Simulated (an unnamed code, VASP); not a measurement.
# Ta8AlN8 in VASP and in the unnamed code

```
Ta N Al
1.0
     0.00000    4.41573    4.41573
     4.41573    0.00000    4.41573
     4.41573    4.41573    0.00000
Ta N Al
8 8 1
Direct
  0.22490 0.13604 0.16536
  0.25553 0.35358 0.71806
  0.26493 0.69931 0.24575
  0.25951 0.76702 0.73799
  0.73842 0.26358 0.24477
  0.71844 0.24502 0.80855
  0.72926 0.79648 0.27631
  0.80371 0.75087 0.73175
  0.01165 0.00018 0.99861
  0.95702 0.05698 0.53195
  0.98405 0.53129 0.02063
  0.96078 0.50093 0.51781
  0.56895 0.92388 0.00106
  0.51148 0.00840 0.56966
  0.53436 0.54774 0.95085
  0.54270 0.51230 0.48687
  0.27943 0.25239 0.39965
```

Alike in both runs: task single point; functional PBEsol; k mesh 4 × 4 × 4; occupations methfessel-paxton of order 1, width 0.1 eV; no spin polarisation.

|  | VASP | unnamed code |
| --- | --- | --- |
| version | VASP 6.6.1 | unnamed code |
| potentials or method | VASP PAW PBE potentials, release 64 (Ta_pv, N, Al) | plane-wave PAW DFT |
| plane-wave cutoff (eV) | 520 | 420 |
| valence electrons in the cell | 131 | 147 |

The unnamed code gave:

```
rms of the force components (eV/Å) : 0.055
```

Q: What did VASP give for the same quantities?

A: rms of the force components (eV/Å): 0.040.

VASP's potentials were made for PBE, not for PBEsol, and the unnamed code warns of the same on its side. VASP's potentials hold 131 valence electrons a cell and the unnamed code's 147, so a difference there can come from the potentials and not from the codes.

Neither program's run includes spin-orbit coupling.

Cost of the runs:

- unnamed code: 14 s of wall time on 8 threads of an Intel Xeon at 2.5 GHz (Skylake/Cascade Lake), started by `dft run input.yaml --threads 8 --pin off --max-ram 19783MiB --backend cpu --events-out ev --progress --plain --runs-dir out`.

Each run was timed once on a shared host, so it is rough. A run may also have computed things that aren't shown. The unnamed code was a development build.
